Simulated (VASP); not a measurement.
# HgTe (P3_121) in VASP: further runs

The runs below take HgTe through single point, with r2SCAN.

Everything below comes from runs of VASP 6.6.1. Logs are shortened: lines on timing, memory, paths and dates and some standing lists are left out, and cuts for length are marked.

### Step 1. The cell of the first run

It takes space group P3_121 (No. 152, trigonal). Conventional cell: a = 4.675 Å, b = 4.675 Å, c = 10.386 Å, α = 90.00°, β = 90.00°, γ = 120.00°. Hg (site symmetry 2) has 4 Te at 2.71 to 3.36 Å within 3.6 Å. Within 3.6 Å of Te (site symmetry 2) lie 4 Hg at 2.71 to 3.36 Å.

### Step 2. Single point, r2SCAN

Contents of POSCAR:

```
HgTe
1.0
    4.6750302594      0.0000000000      0.0000000000
   -2.3375151297      4.0486949681      0.0000000000
    0.0000000000      0.0000000000     10.3860677161
Hg Te
3 3
Direct
    0.3089662297      0.3089662297      0.0000000000
    0.0000000000      0.6910337703      0.6666666667
    0.6910337703      0.0000000000      0.3333333333
    0.4889075372      0.4889075372      0.5000000000
    0.0000000000      0.5110924628      0.1666666667
    0.5110924628      0.0000000000      0.8333333333
```

Contents of INCAR.step1:

```
PREC = Accurate
ENCUT = 520
ISMEAR = 0
SIGMA = 0.02
LREAL = False
LASPH = True
NELM = 60
NBANDS = 36
GGA = PE
ALGO = Normal
EDIFF = 1E-4
LWAVE = True
LCHARG = False
```

Contents of INCAR.step2:

```
PREC = Accurate
ENCUT = 520
EDIFF = 1E-6
ISMEAR = 0
SIGMA = 0.02
LREAL = False
LASPH = True
NELM = 60
ALGO = Normal
ISIF = 2
LWAVE = False
LCHARG = False
METAGGA = R2SCAN
LMIXTAU = True
NBANDS = 36
ISTART = 1
```

Contents of KPOINTS:

```
regular mesh
0
Gamma
  6 6 4
```

Potentials or basis: VASP PAW PBE potentials, release 64 (Hg, Te).

The run is started by

```
cat potpaw_PBE.64/Hg/POTCAR potpaw_PBE.64/Te/POTCAR > POTCAR
cp INCAR.step1 INCAR
mpirun -np 1 vasp_std > vasp.out
cp INCAR.step2 INCAR
mpirun -np 1 vasp_std > vasp.out
```

OUTCAR:

```text
PREC = Accurate
   ENCUT = 520
   EDIFF = 1E-6
   ISMEAR = 0
   LREAL = False
   LASPH = True
   NELM = 60
   ISIF = 2
   METAGGA = R2SCAN
   ISTART = 1

 ion  position               nearest neighbor table
   1  0.309  0.309  0.000-   6 2.71   5 2.71   6 3.36   5 3.36   5 3.69   6 3.69
   2  0.000  0.691  0.667-   6 2.71   4 2.71   6 3.36   4 3.36   6 3.69   4 3.69
   3  0.691  0.000  0.333-   5 2.71   4 2.71   5 3.36   4 3.36   5 3.69   4 3.69
   4  0.489  0.489  0.500-   3 2.71   2 2.71   3 3.36   2 3.36   2 3.69   3 3.69
   5  0.000  0.511  0.167-   3 2.71   1 2.71   3 3.36   1 3.36   3 3.69   1 3.69
   6  0.511  0.000  0.833-   2 2.71   1 2.71   2 3.36   1 3.36   2 3.69   1 3.69

  LATTYP: Found a hexagonal cell.
 ALAT       =     4.6750302594
 C/A-ratio  =     2.2216043832

  Lattice vectors:

 A1 = (   4.6750302594,   0.0000000000,   0.0000000000)
 A2 = (  -2.3375151297,   4.0486949681,   0.0000000000)
 A3 = (   0.0000000000,   0.0000000000,  10.3860677161)

Analysis of symmetry for initial positions (statically):
=====================================================================
 Subroutine PRICEL returns:
 Original cell was already a primitive cell.

 Routine SETGRP: Setting up the symmetry group for a
 hexagonal supercell.

 Subroutine GETGRP returns: Found  6 space group operations
 (whereof  2 operations were pure point group operations)
 out of a pool of 24 trial point group operations.

The static configuration has the point symmetry C_2 .
 The point group associated with its full space group is D_3 .

Analysis of symmetry for dynamics (positions and initial velocities):
=====================================================================
 Subroutine PRICEL returns:
 Original cell was already a primitive cell.

 Routine SETGRP: Setting up the symmetry group for a
 hexagonal supercell.

 Subroutine GETGRP returns: Found  6 space group operations
 (whereof  2 operations were pure point group operations)
 out of a pool of 24 trial point group operations.

The dynamic configuration has the point symmetry C_2 .
 The point group associated with its full space group is D_3 .

 Subroutine INISYM returns: Found  6 space group operations
 (whereof  2 operations are pure point group operations),
 and found     1 'primitive' translations

----------------------------------------------------------------------------------------

                                     Primitive cell

  volume of cell :     196.5851

  direct lattice vectors                    reciprocal lattice vectors
     4.675030259  0.000000000  0.000000000     0.213902359  0.123496584  0.000000000
    -2.337515130  4.048694968  0.000000000     0.000000000  0.246993169  0.000000000
     0.000000000  0.000000000 10.386067716     0.000000000  0.000000000  0.096282831

  length of vectors
     4.675030259  4.675030259 10.386067716     0.246993169  0.246993169  0.096282831

  position of ions in fractional coordinates (direct lattice)
     0.308966230  0.308966230  0.000000000
     0.000000000  0.691033770  0.666666667
     0.691033770  0.000000000  0.333333333
     0.488907537  0.488907537  0.500000000
     0.000000000  0.511092463  0.166666667
     0.511092463  0.000000000  0.833333333

  ion indices of the primitive-cell ions
   primitive index   ion index
                 1           1
                 2           2
                 3           3
                 4           4
                 5           5
                 6           6

----------------------------------------------------------------------------------------

 KPOINTS: regular mesh

Automatic generation of k-mesh.
 Grid dimensions read from file:
 generate k-points for:    6    6    4

 Generating k-lattice:

  Cartesian coordinates                     Fractional coordinates (reciprocal lattice)
     0.035650393  0.020582764  0.000000000     0.166666667  0.000000000  0.000000000
     0.000000000  0.041165528  0.000000000     0.000000000  0.166666667  0.000000000
     0.000000000  0.000000000  0.024070708     0.000000000  0.000000000  0.250000000

  Length of vectors
     0.041165528  0.041165528  0.024070708

  Shift w.r.t. Gamma in fractional coordinates (k-lattice)
     0.000000000  0.000000000  0.000000000

 Subroutine IBZKPT returns following result:
 ===========================================

 Found     24 irreducible k-points:

 Following reciprocal coordinates:
            Coordinates               Weight
  0.000000  0.000000  0.000000      1.000000
  0.166667  0.000000  0.000000      6.000000
  0.333333 -0.000000  0.000000      6.000000
  0.500000  0.000000  0.000000      3.000000
  0.166667  0.166667  0.000000      6.000000
  0.333333  0.166667  0.000000     12.000000
[... 16 lines left out ...]
  0.333333  0.166667  0.500000     12.000000
  0.333333  0.333333  0.500000      2.000000
   k-points           NKPTS =     24   k-points in BZ     NKDIM =     24   number of bands    NBANDS=     36
   number of dos      NEDOS =    301   number of ions     NIONS =      6
   total plane-waves  NPLWV = 103680
   dimension x,y,z NGX =    36 NGY =   36 NGZ =   80
   dimension x,y,z NGXF=    72 NGYF=   72 NGZF=  160
   ions per type =               3   3
   NGX,Y,Z   is equivalent  to a cutoff of  12.80, 12.80, 12.81 a.u.
   NGXF,Y,Z  is equivalent  to a cutoff of  25.60, 25.60, 25.61 a.u.
 SYSTEM =  unknown system
   PREC   = accura    normal or accurate (medium, high low for compatibility)
   ISTART =      1    job   : 0-new  1-cont  2-samecut
   ICHARG =      0    charge: 1-file 2-atom 10-const
   ISPIN  =      1    spin polarized calculation?
   LNONCOLLINEAR =      F non collinear calculations
   LSORBIT =      F    spin-orbit coupling
   LASPH  =      T    aspherical Exc in radial PAW
   ENCUT  =  520.0 eV  38.22 Ry    6.18 a.u.   8.69  8.69 19.31*2*pi/ulx,y,z
   NELM   =     60;   NELMIN=  2; NELMDL=  0     # of ELM steps
   EDIFF  = 0.1E-05   stopping-criterion for ELM
   LREAL  =      F    real-space projection
   EDIFFG = 0.1E-04   stopping-criterion for IOM
   NSW    =      0    number of steps for IOM
   IBRION =     -1    ionic relax: 0-MD 1-quasi-New 2-CG
   NFREE  =      0    steps in history (QN), initial steepest desc. (CG)
   ISIF   =      2    stress and relaxation
   ISYM   =      2    0-nonsym 1-usesym 2-fastsym
   POTIM  = 0.5000    time-step for ionic-motion
   TEBEG  =    0.0;   TEEND  =   0.0 temperature during run
   PSTRESS=    0.0 pullay stress
   NELECT =      54.0000    total number of electrons
   NUPDOWN=      -1.0000    fix difference up-down
   EMIN   =  10.00;   EMAX   =-10.00  energy-range for DOS
   EFERMI =   0.00;   METHOD = LEGACY
   ISMEAR =     0;   SIGMA  =   0.02  broadening in eV -4-tet -1-fermi 0-gaus
   EFERMI_NEDOS =   21; number of points for ismear=-14 and -15
   IALGO  =     38    algorithm
   IMIX   =      4    mixing-type and parameters
     AMIX     =   0.40;   BMIX     =  1.00
     AMIX_MAG =   1.60;   BMIX_MAG =  1.00
  volume/ion in A,a.u.               =      32.76       221.10
  Fermi-wavevector in a.u.,A,eV,Ry     =   1.064198  2.011043 15.408842  1.132518
  Thomas-Fermi vector in A             =   2.199709
   LORBIT       =      0    0 simple, 1 ext, 2 COOP (PROOUT), +10 PAW based schemes
   METAGGA = R2SCAN    functional components
   LHFCALC =     F    Hartree Fock is set to
   AEXX    =    0.0000 exact exchange contribution
   IVDW    =     0    specifies the selected vdW correction
   LEPSILON=     F    determine dielectric tensor
   LRPA    =     F    only Hartree local field effects (RPA)
 non-spin polarized calculation
 Gauss-broadening in eV      SIGMA  =   0.02
  energy-cutoff  :      520.00
  volume of cell :      196.59
 maximum number of plane-waves:      5325
 NGX is ok and might be reduce to    36
   NGX = 17   NGY = 17   NGZ = 39

 number of electron      53.9999998 magnetization

 Free energy of the ion-electron system (eV)
  ---------------------------------------------------
  ext. energy  EPLUGINS =         0.00000000
  ---------------------------------------------------
  free energy    TOTEN  =      -225.26924720 eV

  energy without entropy =     -225.26924720  energy(sigma->0) =     -225.26924720

 E-fermi :   3.0823     XC(G=0):  -9.5736

 val. band max:        2.9411697906   @ k =   0.0000   0.0000   0.5000
 cond. band min:       3.8774911978   @ k =   0.0000   0.0000   0.0000
 fundamental gap:      0.9363214073
 Fermi energy:         3.0823060618

 k-point     1 :       0.0000    0.0000    0.0000
  band No.  band energies     occupation
      1      -9.2944      2.00000
      2      -8.3870      2.00000
      3      -8.3870      2.00000
      4      -4.5830      2.00000
      5      -4.5830      2.00000
      6      -4.2978      2.00000
[... 28 lines left out ...]
     35       7.8826      0.00000
     36       8.6588      0.00000

 k-point     2 :       0.1667    0.0000    0.0000
  band No.  band energies     occupation
      1      -9.1656      2.00000
      2      -8.3723      2.00000
      3      -8.3342      2.00000
      4      -4.6115      2.00000
      5      -4.5954      2.00000
      6      -4.2810      2.00000
[... 28 lines left out ...]
     35       8.0741      0.00000
     36       8.6478      0.00000

 k-point     3 :       0.3333   -0.0000    0.0000
  band No.  band energies     occupation
      1      -8.8620      2.00000
      2      -8.3675      2.00000
      3      -8.2240      2.00000
      4      -4.6040      2.00000
      5      -4.5645      2.00000
      6      -4.2853      2.00000
[... 28 lines left out ...]
     35       8.9246      0.00000
     36       9.4013      0.00000
[... 742 lines left out ...]
 k-point    23 :       0.3333    0.1667    0.5000
  band No.  band energies     occupation
      1      -8.6044      2.00000
      2      -8.5033      2.00000
      3      -8.1191      2.00000
      4      -4.8624      2.00000
      5      -4.2516      2.00000
      6      -4.1975      2.00000
[... 28 lines left out ...]
     35       8.9628      0.00000
     36       9.5957      0.00000

 k-point    24 :       0.3333    0.3333    0.5000
  band No.  band energies     occupation
      1      -8.4778      2.00000
      2      -8.4778      2.00000
      3      -8.1620      2.00000
      4      -4.8531      2.00000
      5      -4.1898      2.00000
      6      -4.1898      2.00000
[... 28 lines left out ...]
     35       9.2926      0.00000
     36       9.2926      0.00000

------------------------ aborting loop because EDIFF is reached ----------------------------------------

  FORCE on cell =-STRESS in cart. coord.  units (eV):
  Direction    XX          YY          ZZ          XY          YZ          ZX
  --------------------------------------------------------------------------------------
  -------------------------------------------------------------------------------------
  Total        0.1577621      0.1577621      0.1900085      0.0000000      0.0000000      0.0000000
  in kB        1.2857677      1.2857677      1.5485774      0.0000000      0.0000000      0.0000000
  external PRESSURE =       1.3733710 kB  Pullay stress =       0.0000000 kB

 VOLUME and BASIS-vectors are now :
 -----------------------------------------------------------------------------
  energy-cutoff  :      520.00
  volume of cell :      196.59
      direct lattice vectors                 reciprocal lattice vectors
     4.675030259  0.000000000  0.000000000     0.213902359  0.123496584  0.000000000
    -2.337515130  4.048694968  0.000000000     0.000000000  0.246993169  0.000000000
     0.000000000  0.000000000 10.386067716     0.000000000  0.000000000  0.096282831

 POSITION                                       TOTAL-FORCE (eV/Angst)
 -----------------------------------------------------------------------------------
      0.72221      1.25091      0.00000         0.003036      0.005259      0.000000
     -1.61530      2.79778      6.92405         0.003036     -0.005259      0.000000
      3.23060      0.00000      3.46202        -0.006072     -0.000000      0.000000
      1.14283      1.97944      5.19303        -0.018271     -0.031647      0.000000
     -1.19469      2.06926      1.73101        -0.018271      0.031647     -0.000000
      2.38937      0.00000      8.65506         0.036543      0.000000      0.000000
 -----------------------------------------------------------------------------------
    total drift:                               -0.000003     -0.000006      0.000000

  FREE ENERGIE OF THE ION-ELECTRON SYSTEM (eV)
  ---------------------------------------------------
  free  energy   TOTEN  =      -225.2692472024 eV

  energy  without entropy=     -225.2692472024  energy(sigma->0) =     -225.26924720
```

Run time: 4.5 min. Hardware: 1 thread of Intel Xeon 6975P-C (Granite Rapids), shared host; peak memory 0.43 GiB.

What came out:

* Free energy: -225.2692 eV
* Pressure: 0.1 GPa
* Largest force: 0.037 eV/Å
* Band gap on the k mesh: 0.94 eV, indirect (least direct gap 1.11 eV)

Forces in eV/Å, atoms in the order of the input:
```
Hg   0.003  0.005  0.000
Hg   0.003 -0.005  0.000
Hg  -0.006  0.000  0.000
Te  -0.018 -0.032  0.000
Te  -0.018  0.032  0.000
Te   0.037  0.000  0.000
```

Caveat: the PAW data sets were made with another functional, which shifts forces and pressure a little; spin-orbit coupling is left out, which moves the levels of the heavy elements. r2SCAN opens gaps a little over a GGA but as a rule still falls short of measured ones.

### Step 3. Single point, r2SCAN (biaxial strain in the a-b plane: +1.0 %)

Contents of POSCAR:

```
HgTe
1.0
    4.7217802523      0.0000000000      0.0000000000
   -2.3608901262      4.0891816496      0.0000000000
    0.0000000000      0.0000000000     10.3237526419
Hg Te
3 3
Direct
    0.3089662148      0.3089662148      0.0000000000
    0.0000000000      0.6910337852      0.6666666667
    0.6910337852      0.0000000000      0.3333333333
    0.4889075504      0.4889075504      0.5000000000
    0.0000000000      0.5110924496      0.1666666667
    0.5110924496      0.0000000000      0.8333333333
```

Contents of INCAR.step1:

```
SYSTEM = HgTe
PREC = Accurate
ENCUT = 520
ISMEAR = 0
SIGMA = 0.02
LREAL = .False.
LASPH = .True.
NELM = 80
NBANDS = 36
GGA = PE
ALGO = Normal
EDIFF = 1E-4
LWAVE = .True.
LCHARG = .False.
```

Contents of INCAR.step2:

```
SYSTEM = HgTe
PREC = Accurate
ENCUT = 520
EDIFF = 1E-7
ISMEAR = 0
SIGMA = 0.02
LREAL = .False.
LASPH = .True.
NELM = 80
ALGO = Normal
ISIF = 2
LWAVE = .False.
LCHARG = .False.
METAGGA = R2SCAN
LMIXTAU = .True.
NBANDS = 36
ISTART = 1
```

Contents of KPOINTS:

```
Automatic mesh
0
Gamma
  6 6 4
  0 0 0
```

Potentials or basis: VASP PAW PBE potentials, release 64 (Hg, Te).

The run is started by

```
cat potpaw_PBE.64/Hg/POTCAR potpaw_PBE.64/Te/POTCAR > POTCAR
cp INCAR.step1 INCAR
mpirun -np 1 vasp_std > vasp.out
cp INCAR.step2 INCAR
mpirun -np 1 vasp_std > vasp.out
```

Run time: 7.2 min. Hardware: 1 thread of Intel Xeon Platinum 8559C (Emerald Rapids), shared host; peak memory 0.43 GiB.

The run converged. Its results:

* Free energy: -225.2663 eV
* Pressure: -0.4 GPa
* Largest force: 0.051 eV/Å
* Band gap on the k mesh: 0.93 eV, indirect (least direct gap 1.06 eV)

Forces on the atoms (eV/Å):
```
Hg  -0.002 -0.003  0.000
Hg  -0.002  0.003  0.000
Hg   0.004  0.000  0.000
Te   0.026  0.045  0.000
Te   0.026 -0.045  0.000
Te  -0.051  0.000  0.000
```

Stress tensor (GPa, compression positive):
```
-0.44  0.00  0.00
 0.00 -0.44  0.00
 0.00  0.00 -0.21
```

Levels at points of the mesh, in eV from the valence-band top:
| k point | band 23 | band 24 | band 25 | band 26 | band 27 | band 28 | band 29 | band 30 | band 31 | band 32 |
| --- | --- | --- | --- | --- | --- | --- | --- | --- | --- | --- |
| (0.00, 0.00, 0.00) | -1.28 | -1.28 | -0.18 | -0.18 | -0.13 | 0.93 | 2.47 | 2.47 | 3.40 | 3.40 |
| (0.50, 0.00, 0.00) | -2.26 | -2.01 | -1.25 | -1.02 | -0.82 | 1.13 | 1.94 | 2.11 | 2.93 | 4.74 |
| (0.00, 0.00, 0.50) | -1.30 | -1.30 | -0.28 | -0.28 | 0.00 | 1.78 | 1.78 | 2.50 | 2.83 | 4.40 |
| (0.50, 0.00, 0.50) | -2.22 | -2.02 | -1.91 | -1.00 | -0.68 | 1.36 | 1.89 | 2.75 | 2.96 | 4.08 |

Caveat: the cell differs from its parent crystal (biaxial strain in the a-b plane: +1.0 %); the PAW data sets were made with another functional, which shifts forces and pressure a little; spin-orbit coupling is left out, which moves the levels of the heavy elements. A k mesh can miss the band edges.

### Step 4. Single point, r2SCAN (biaxial strain in the a-b plane: +1.0 %, then relaxed in part)

Contents of POSCAR:

```
HgTe
1.0
    4.7217802523      0.0000000000      0.0000000000
   -2.3608901262      4.0891816496      0.0000000000
    0.0000000000      0.0000000000     10.3371901140
Hg Te
3 3
Direct
    0.3019277233      0.3019277233      0.0000000000
    0.0000000000      0.6980722767      0.6666666667
    0.6980722767      0.0000000000      0.3333333333
    0.4933665044      0.4933665044      0.5000000000
    0.0000000000      0.5066334956      0.1666666667
    0.5066334956      0.0000000000      0.8333333333
```

Contents of INCAR.step1:

```
SYSTEM = HgTe
PREC = Accurate
ENCUT = 520
ISMEAR = 0
SIGMA = 0.02
LREAL = .FALSE.
LASPH = .TRUE.
NELM = 100
NBANDS = 36
GGA = PE
ALGO = Normal
EDIFF = 1E-4
LWAVE = .TRUE.
LCHARG = .FALSE.
```

Contents of INCAR.step2:

```
SYSTEM = HgTe
PREC = Accurate
ENCUT = 520
EDIFF = 1E-7
ISMEAR = 0
SIGMA = 0.02
LREAL = .FALSE.
LASPH = .TRUE.
NELM = 100
ALGO = Normal
ISIF = 2
LWAVE = .FALSE.
LCHARG = .FALSE.
METAGGA = R2SCAN
LMIXTAU = .TRUE.
NBANDS = 36
ISTART = 1
```

Contents of KPOINTS:

```
regular mesh
0
G
  6 6 4
  0 0 0
```

The run is started by

```
cat potpaw_PBE.64/Hg/POTCAR potpaw_PBE.64/Te/POTCAR > POTCAR
cp INCAR.step1 INCAR
mpirun -np 1 vasp_std > vasp.out
cp INCAR.step2 INCAR
mpirun -np 1 vasp_std > vasp.out
```

It took 7.2 min on 1 thread of Intel Xeon Platinum 8559C (Emerald Rapids), shared host; peak memory 0.43 GiB.

It converged, with:

```
Free energy            : -225.2667 eV
Pressure               : 0.0 GPa
Largest force          : 0.037 eV/Å
Band gap on the k mesh : 1.02 eV, indirect (least direct gap 1.16 eV)
```

Forces on the atoms (eV/Å):
```
Hg   0.003  0.006  0.000
Hg   0.003 -0.006  0.000
Hg  -0.007  0.000  0.000
Te  -0.019 -0.032  0.000
Te  -0.019  0.032  0.000
Te   0.037  0.000  0.000
```

Stress tensor (GPa, compression positive):
```
-0.08  0.00  0.00
 0.00 -0.08  0.00
 0.00  0.00  0.15
```

Levels at points of the mesh, in eV from the valence-band top:
| k point | band 23 | band 24 | band 25 | band 26 | band 27 | band 28 | band 29 | band 30 | band 31 | band 32 |
| --- | --- | --- | --- | --- | --- | --- | --- | --- | --- | --- |
| (0.00, 0.00, 0.00) | -1.28 | -1.28 | -0.17 | -0.17 | -0.13 | 1.02 | 2.54 | 2.54 | 3.40 | 3.40 |
| (0.50, 0.00, 0.00) | -2.28 | -1.98 | -1.23 | -1.00 | -0.82 | 1.16 | 2.03 | 2.15 | 2.92 | 4.72 |
| (0.00, 0.00, 0.50) | -1.29 | -1.29 | -0.26 | -0.26 | 0.00 | 1.86 | 1.86 | 2.51 | 2.92 | 4.40 |
| (0.50, 0.00, 0.50) | -2.20 | -2.02 | -1.90 | -0.97 | -0.66 | 1.43 | 1.97 | 2.72 | 2.99 | 4.06 |

Caveat: the cell differs from its parent crystal (biaxial strain in the a-b plane: +1.0 %, then relaxed in part); the PAW data sets were made with another functional, which shifts forces and pressure a little; spin-orbit coupling is left out, which moves the levels of the heavy elements.

### Step 5. Summary

| cell | gap on the mesh (eV) | pressure (GPa) | largest force (eV/Å) |
| --- | --- | --- | --- |
| a = 4.675, b = 4.675, c = 10.386 Å, angles 90.0, 90.0, 120.0°, 6 atoms | 0.94 | 0.1 | 0.04 |
| a = 4.722, b = 4.722, c = 10.324 Å, angles 90.0, 90.0, 120.0°, 6 atoms | 0.93 | -0.4 | 0.05 |
| a = 4.722, b = 4.722, c = 10.337 Å, angles 90.0, 90.0, 120.0°, 6 atoms | 1.02 | 0.0 | 0.04 |

Alike in all rows: task single point; level r2SCAN; potentials or basis VASP PAW PBE potentials, release 64 (Hg, Te); no spin polarisation; k mesh 6 × 6 × 4; cutoff (eV) 520; smearing gaussian 0.02 eV.

Caveats: the PAW data sets were made with another functional, which shifts forces and pressure a little; spin-orbit coupling is left out, which moves the levels of the heavy elements.

Absolute energies hang on the potentials; compare differences alone.
